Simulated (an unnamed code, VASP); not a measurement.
TiAl in VASP and in the unnamed code

The input POSCAR:

```
TiAl
1.0
    3.0268746698      0.0000000000      0.0000000000
   -1.5134373349      2.6213503582      0.0000000000
    0.0000000000      0.0000000000      4.1977239328
Ti Al
1 1
Direct
    0.0000000000      0.0000000000      0.0000000000
    0.3333333333      0.6666666667      0.5000000000
```

File INCAR.step1:

```
ALGO = Normal ; EDIFF = 1E-4
ENCUT = 520 ; GGA = PE
ISMEAR = 0 ; LASPH = T
LCHARG = F ; LREAL = F
LWAVE = T ; NBANDS = 14
NELM = 100 ; PREC = Accurate
SIGMA = 0.15
```

Contents of INCAR.step2:

```
ALGO = Normal ; EDIFF = 1E-6
ENCUT = 520 ; ISIF = 2
ISMEAR = 0 ; ISTART = 1
LASPH = T ; LCHARG = F
LMIXTAU = T ; LREAL = F
LWAVE = F ; METAGGA = R2SCAN
NBANDS = 14 ; NELM = 100
PREC = Accurate ; SIGMA = 0.15
```

KPOINTS

```
k-points
0
Gamma
  24 24 12
```

Input for the unnamed code:

```yaml
crystal:
  lattice:
    - [3.0268746698, 0.0, 0.0]
    - [-1.5134373349, 2.6213503582, 0.0]
    - [0.0, 0.0, 4.1977239328]
  atoms:
    - { symbol: Ti, position: [0.0, 0.0, 0.0] }
    - { symbol: Al, position: [0.3333333333, 0.6666666667, 0.5] }
basis:
  ecutwfc: 500
kpoints:
  mp_grid: { grid: [24, 24, 12] }
hamiltonian:
  xc: r2scan
scf:
  occupations: { method: gaussian, width: 0.15 }
output:
  forces: true
  stress: true
  eigenvalues: true
```

Alike in both runs: task single point; functional r2SCAN; k mesh 24 × 24 × 12; occupations gaussian, width 0.15 eV; no spin polarisation.

|  | VASP | unnamed code |
| --- | --- | --- |
| version | VASP 6.6.1 | unnamed code |
| potentials or method | VASP PAW PBE potentials, release 64 (Ti_sv, Al) | scalar-relativistic, plane waves, PAW |
| plane-wave cutoff (eV) | 520 | 500 |
| valence electrons in the cell | 15 | 15 |

VASP gave:

* gap on the k mesh at the Fermi level (eV): none
* pressure (GPa): 2.3
* traceless stress, the component that is largest in VASP (GPa): 13.06

Question: What did the unnamed code give for the same quantities?

Answer: gap on the k mesh at the Fermi level (eV): none; pressure (GPa): 2.3; traceless stress, the component that is largest in VASP (GPa): 13.08.

VASP's potentials were made for PBE, not for r2SCAN. A gap of «none» marks a metal or a gap that the smearing closes. With one functional, cell and mesh, what is left measures potentials, basis and numerics.

Time and hardware:

- unnamed code: 14 s of wall time on 1 thread of an Intel Xeon 6975P-C (Granite Rapids), started by `dft run input.yaml --threads 1 --pin off --max-ram 2560MiB --backend cpu --events-out ev --progress --plain --runs-dir out`.

Each time is that of a single run on a shared host, so it is rough. A run may also have computed things that aren't shown. The unnamed code was a development build. These times show the scale of the cost.
